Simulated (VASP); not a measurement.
# Co (P6_3/mmc) in VASP: notebook

Co is run at these levels: LDA; tasks: single point.

All numbers are computed with VASP 6.6.1; they aren't measurements. Logs are shortened: lines on timing, memory, paths and dates and some standing lists are left out, and cuts for length are marked.

### 1 The cell of the first run

The structure is hexagonal, space group P6_3/mmc (No. 194). Conventional cell: a = 2.427 Å, b = 2.427 Å, c = 3.920 Å, α = 90.00°, β = 90.00°, γ = 120.00°. Within 3.2 Å of Co (site symmetry -6m2) lie 12 Co at 2.41 to 2.43 Å.

### 2 Single point, LDA, collinear spin, ferromagnetic start

The input, INCAR:

```
  PREC = Accurate
  ENCUT = 520
  EDIFF = 1E-6
  ISMEAR = 0
  SIGMA = 0.1
  LREAL = F
  LASPH = T
  NELM = 150
  ALGO = Fast
  ISIF = 2
  LWAVE = F
  LCHARG = F
  ISPIN = 2
  MAGMOM = 1.76 1.76
  LORBIT = 11
  LMAXMIX = 4
  NBANDS = 20
```

The input, KPOINTS:

```
regular mesh
0
Gamma
  9 9 6
```

The input, POSCAR:

```
Co
1.0
    2.4267094706      0.0000000000      0.0000000000
   -1.2133547353      2.1015920492      0.0000000000
    0.0000000000      0.0000000000      3.9200081949
Co
2
Direct
    0.3333333333      0.6666666667      0.2500000000
    0.6666666667      0.3333333333      0.7500000000
```

Potentials or basis: VASP PAW LDA potentials, release 64 (Co).

Started as:

```bash
cat potpaw_LDA.64/Co/POTCAR > POTCAR
mpirun -np 1 vasp_std > vasp.out
```

OUTCAR:

```text
PREC = Accurate
   ENCUT = 520
   EDIFF = 1E-6
   ISMEAR = 0
   LREAL = F
   LASPH = T
   NELM = 150
   ISIF = 2
   ISPIN = 2
   LORBIT = 11

 ion  position               nearest neighbor table
   1  0.333  0.667  0.250-   2 2.41   2 2.41   2 2.41   2 2.41   2 2.41   2 2.41
   2  0.667  0.333  0.750-   1 2.41   1 2.41   1 2.41   1 2.41   1 2.41   1 2.41

  LATTYP: Found a hexagonal cell.
 ALAT       =     2.4267094706
 C/A-ratio  =     1.6153594991

  Lattice vectors:

 A1 = (   2.4267094706,   0.0000000000,   0.0000000000)
 A2 = (  -1.2133547353,   2.1015920492,   0.0000000000)
 A3 = (   0.0000000000,   0.0000000000,   3.9200081949)

Analysis of symmetry for initial positions (statically):
=====================================================================
 Subroutine PRICEL returns:
 Original cell was already a primitive cell.

 Routine SETGRP: Setting up the symmetry group for a
 hexagonal supercell.

 Subroutine GETGRP returns: Found 24 space group operations
 (whereof 12 operations were pure point group operations)
 out of a pool of 24 trial point group operations.

The static configuration has the point symmetry D_3d.
 The point group associated with its full space group is D_6h.

Analysis of symmetry for dynamics (positions and initial velocities):
=====================================================================
 Subroutine PRICEL returns:
 Original cell was already a primitive cell.

 Routine SETGRP: Setting up the symmetry group for a
 hexagonal supercell.

 Subroutine GETGRP returns: Found 24 space group operations
 (whereof 12 operations were pure point group operations)
 out of a pool of 24 trial point group operations.

The dynamic configuration has the point symmetry D_3d.
 The point group associated with its full space group is D_6h.

Analysis of structural, dynamic, and magnetic symmetry:
=====================================================================
 Subroutine PRICEL returns:
 Original cell was already a primitive cell.

 Routine SETGRP: Setting up the symmetry group for a
 hexagonal supercell.

 Subroutine GETGRP returns: Found 24 space group operations
 (whereof 12 operations were pure point group operations)
 out of a pool of 24 trial point group operations.

The overall configuration has the point symmetry D_3d.
 The point group associated with its full space group is D_6h.

 Subroutine INISYM returns: Found 24 space group operations
 (whereof 12 operations are pure point group operations),
[... 117 lines left out ...]
  volume/ion in A,a.u.               =      10.00        67.46
  Fermi-wavevector in a.u.,A,eV,Ry     =   1.580816  2.987309 34.000669  2.498979
  Thomas-Fermi vector in A             =   2.680986
   LORBIT       =     11    0 simple, 1 ext, 2 COOP (PROOUT), +10 PAW based schemes
   GGA     = CA    functional components
   LHFCALC =     F    Hartree Fock is set to
   AEXX    =    0.0000 exact exchange contribution
   IVDW    =     0    specifies the selected vdW correction
   LEPSILON=     F    determine dielectric tensor
   LRPA    =     F    only Hartree local field effects (RPA)
 spin polarized calculation
 RMM-DIIS sequential band-by-band and
 Gauss-broadening in eV      SIGMA  =   0.10
  energy-cutoff  :      520.00
  volume of cell :       19.99
 maximum number of plane-waves:       556
 NGX is ok and might be reduce to    18

 number of electron      17.9999993 magnetization       2.9725981

 Free energy of the ion-electron system (eV)
  ---------------------------------------------------
  ext. energy  EPLUGINS =         0.00000000
  ---------------------------------------------------
  free energy    TOTEN  =       -16.26650633 eV

  energy without entropy =      -16.25859697  energy(sigma->0) =      -16.26255165

 E-fermi :  11.0901     XC(G=0): -14.2239

 val. band max:       11.0881849619   @ k =   0.2222   0.1111   0.1667
 cond. band min:      11.1074786349   @ k =   0.1111   0.1111   0.1667
 fundamental gap:      0.0192936729
 Fermi energy:        11.0900590473

 spin component 1

 k-point     1 :       0.0000    0.0000    0.0000
  band No.  band energies     occupation
      1       1.7374      1.00000
      2       5.6770      1.00000
      3       8.5547      1.00000
      4       8.5819      1.00000
      5       8.5819      1.00000
      6       8.9485      1.00000
[... 541 lines left out ...]
     19      30.1413      0.00000
     20      44.2760      0.00000

 [... further k-points ...]

 spin component 2

 k-point     1 :       0.0000    0.0000    0.0000
  band No.  band energies     occupation
      1       1.9208      1.00000
      2       6.5369      1.00000
      3       9.9262      1.00000
      4       9.9438      1.00000
      5       9.9438      1.00000
      6      10.3556      1.00000
[... 541 lines left out ...]
     19      30.5720      0.00000
     20      44.5054      0.00000

 [... further k-points ...]

------------------------ aborting loop because EDIFF is reached ----------------------------------------

  FORCE on cell =-STRESS in cart. coord.  units (eV):
  Direction    XX          YY          ZZ          XY          YZ          ZX
  --------------------------------------------------------------------------------------
  -------------------------------------------------------------------------------------
  Total       -0.1002838     -0.1002838     -0.1366411      0.0000000     -0.0000000      0.0000000
  in kB       -8.0368927     -8.0368927    -10.9506209      0.0000000     -0.0000000      0.0000000
  external PRESSURE =      -9.0081354 kB  Pullay stress =       0.0000000 kB

 VOLUME and BASIS-vectors are now :
 -----------------------------------------------------------------------------
  energy-cutoff  :      520.00
  volume of cell :       19.99
      direct lattice vectors                 reciprocal lattice vectors
     2.426709471  0.000000000  0.000000000     0.412080643  0.237914870  0.000000000
    -1.213354735  2.101592049  0.000000000     0.000000000  0.475829741  0.000000000
     0.000000000  0.000000000  3.920008195     0.000000000  0.000000000  0.255101508

 POSITION                                       TOTAL-FORCE (eV/Angst)
 -----------------------------------------------------------------------------------
     -0.00000      1.40106      0.98000        -0.000000      0.000000      0.000000
      1.21335      0.70053      2.94001         0.000000      0.000000      0.000000
 -----------------------------------------------------------------------------------
    total drift:                                0.000000     -0.000000     -0.000000

  FREE ENERGIE OF THE ION-ELECTRON SYSTEM (eV)
  ---------------------------------------------------
  free  energy   TOTEN  =       -16.2665063268 eV

  energy  without entropy=      -16.2585969675  energy(sigma->0) =      -16.26255165

 total charge

# of ion       s       p       d       tot
------------------------------------------
    1        0.523   0.588   7.344   8.455
    2        0.523   0.588   7.344   8.455
--------------------------------------------------
tot          1.047   1.175  14.687  16.909

 magnetization (x)

# of ion       s       p       d       tot
------------------------------------------
    1       -0.014  -0.040   1.534   1.480
    2       -0.014  -0.040   1.534   1.480
--------------------------------------------------
tot         -0.028  -0.080   3.068   2.960
```

stdout:

```text
POSCAR found type information on POSCAR Co
 POSCAR found :  1 types and       2 ions
 scaLAPACK will be used
 LDA part: xc-table for (Slater(with rela. corr.)+CA(PZ))
 , standard interpolation
 POSCAR, INCAR and KPOINTS ok, starting setup
 FFT: planning ... GRIDC
 FFT: planning ... GRID_SOFT
 FFT: planning ... GRID
 WAVECAR not read
 entering main loop
```

It took 34 s on 1 thread of Oxide Virtual Turin-like, shared host; peak memory 0.1 GiB.

What came out:

```yaml
Free_energy: -16.2665 eV
Pressure: -0.9 GPa
Net_moment: 2.97 μB per cell
Site_moments: Co +1.48 μB
Valence_electrons_inside_the_program's_atomic_spheres: Co 8.46
```

Stress tensor (GPa, compression positive):
```
-0.80  0.00  0.00
 0.00 -0.80  0.00
 0.00  0.00 -1.10
```

### 3 Single point, LDA, collinear spin, ferromagnetic start

The input, INCAR:

```
  ALGO = Normal
  EDIFF = 1E-7
  ENCUT = 520
  GGA = CA
  ISIF = 2
  ISMEAR = 0
  ISPIN = 2
  LASPH = T
  LCHARG = T
  LELF = T
  LMAXMIX = 4
  LORBIT = 11
  LREAL = F
  LVHAR = T
  LWAVE = F
  MAGMOM = 1.69 1.69
  NBANDS = 20
  NELM = 150
  PREC = Accurate
  SIGMA = 0.1
```

The input, KPOINTS:

```
k-points
0
Gamma
  21 21 12
```

The input, POSCAR:

```
Co
1.0
    2.4291467736      0.0000000000      0.0000000000
   -1.2145733868      2.1037028154      0.0000000000
    0.0000000000      0.0000000000      3.9188244885
Co
2
Direct
    0.3333333333      0.6666666667      0.2500000000
    0.6666666667      0.3333333333      0.7500000000
```

Potentials or basis: VASP PAW LDA potentials, release 64 (Co).

Started as:

```bash
cat potpaw_LDA.64/Co/POTCAR > POTCAR
mpirun -np 1 vasp_std > vasp.out
```

It took 3.9 min on 1 thread of Oxide Virtual Turin-like, shared host; peak memory 0.24 GiB.

It converged, with:

```yaml
Free_energy: -16.2557 eV
Pressure: -1.1 GPa
Net_moment: 2.99 μB per cell
Site_moments: Co +1.49 μB
Valence_electrons_inside_the_program's_atomic_spheres: Co 8.45
```

Stress tensor (GPa, compression positive):
```
-0.98  0.00  0.00
 0.00 -0.98  0.00
 0.00  0.00 -1.34
```

Levels at points of the mesh, in eV from the Fermi level:
Spin up:
```csv
k point,band 7,band 8,band 9,band 10,band 11,band 12,band 13,band 14
"(0.00, 0.00, 0.00)",-2.17,-1.77,-1.77,-0.49,-0.49,-0.05,7.25,22.65
"(0.00, 0.00, 0.50)",-2.61,-2.61,-0.85,-0.85,-0.85,-0.85,16.08,16.08
```
Spin down:
| k point | band 3 | band 4 | band 5 | band 6 | band 7 | band 8 | band 9 | band 10 | band 11 | band 12 |
| --- | --- | --- | --- | --- | --- | --- | --- | --- | --- | --- |
| (0.00, 0.00, 0.00) | -1.17 | -1.16 | -1.16 | -0.75 | -0.75 | -0.30 | -0.30 | 0.12 | 1.08 | 1.08 |
| (0.00, 0.00, 0.50) | -1.73 | -1.73 | -1.24 | -1.24 | -1.24 | -1.24 | 0.70 | 0.70 | 0.70 | 0.70 |
